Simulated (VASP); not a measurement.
Write the native input for VASP 6.6.1 that does the following.

```
Task                               : single point
Functional                         : PBEsol-based screened hybrid with 25 % exact exchange
Potentials or basis                : VASP PAW PBE potentials, release 64 (Co, O)
Cutoff                             : 520 eV
k mesh                             : 5 × 5 × 5
Occupations                        : fermi-dirac, width 0.05 eV
Spin                               : collinear spin, ferromagnetic start
Starting moments                   : [2.0, 0.0] μB
Dipole correction                  : no
Grid for exact exchange (PRECFOCK) : Normal
Share of exact exchange            : 0.25
Further INCAR settings             : ALGO = Normal; EDIFF = 1e-06; NBANDS = 18
Screening parameter                : 0.207 1/Å
```

CoO:

```xyz
2
Lattice="2.5705 0.0000 0.0000 0.0000 2.5705 0.0000 0.0000 0.0000 2.5705" Properties=species:S:1:pos:R:3 pbc="T T T"
Co    0.0000    0.0000    0.0000
O     1.2853    1.2853    1.2853
```

One way to write it, as run:

POSCAR

```
CoO
1.0
    2.5705263100      0.0000000000      0.0000000000
    0.0000000000      2.5705263100      0.0000000000
    0.0000000000      0.0000000000      2.5705263100
Co O
1 1
Direct
    0.0000000000      0.0000000000      0.0000000000
    0.5000000000      0.5000000000      0.5000000000
```

INCAR.step1

```
PREC = Accurate
ENCUT = 520
EDIFF = 1E-5
ISMEAR = -1
SIGMA = 0.05
LREAL = False
LASPH = True
NELM = 150
ALGO = Normal
ISIF = 2
LWAVE = True
ISPIN = 2
MAGMOM = 2 0
LORBIT = 11
LMAXMIX = 4
NBANDS = 18
GGA = PE
```

INCAR.step2

```
PREC = Accurate
ENCUT = 520
EDIFF = 1E-6
ISMEAR = -1
SIGMA = 0.05
LREAL = False
LASPH = True
NELM = 150
ALGO = Normal
ISIF = 2
LWAVE = False
LCHARG = True
ISPIN = 2
MAGMOM = 2 0
LORBIT = 11
LMAXMIX = 4
GGA = PS
LHFCALC = True
AEXX = 0.25
HFSCREEN = 0.207
PRECFOCK = Normal
LELF = True
LVHAR = True
NBANDS = 18
ISTART = 1
```

KPOINTS

```
Automatic mesh
0
Gamma
  5 5 5
```

Potentials or basis: VASP PAW PBE potentials, release 64 (Co, O).

Launch:

```bash
$ cat potpaw_PBE.64/Co/POTCAR potpaw_PBE.64/O/POTCAR > POTCAR
$ cp INCAR.step1 INCAR
$ mpirun -np 1 vasp_std > vasp.out
$ cp INCAR.step2 INCAR
$ mpirun -np 1 vasp_std > vasp.out
```

It gave:

```
Pressure                                              : 5.3 GPa
Band gap on the k mesh                                : 3.33 eV (least direct gap 3.65 eV)
Net moment                                            : 3.00 μB per cell
Site moments                                          : Co +2.66; O +0.29 μB
Valence electrons inside the program's atomic spheres : Co 7.80; O 5.03
```

Caveat: the k points lie up to 0.49 Å⁻¹ apart; the PAW data sets were made with another functional, which shifts forces and pressure a little; an odd mesh through Γ misses points on the zone boundary, where band edges can lie; a cell with one magnetic atom can't hold antiferromagnetic order, which such compounds often take.

Wall time 11 min on 1 thread of Intel(R) Xeon(R) Platinum 8488C (Sapphire Rapids), on a shared host, peak memory 0.24 GiB.
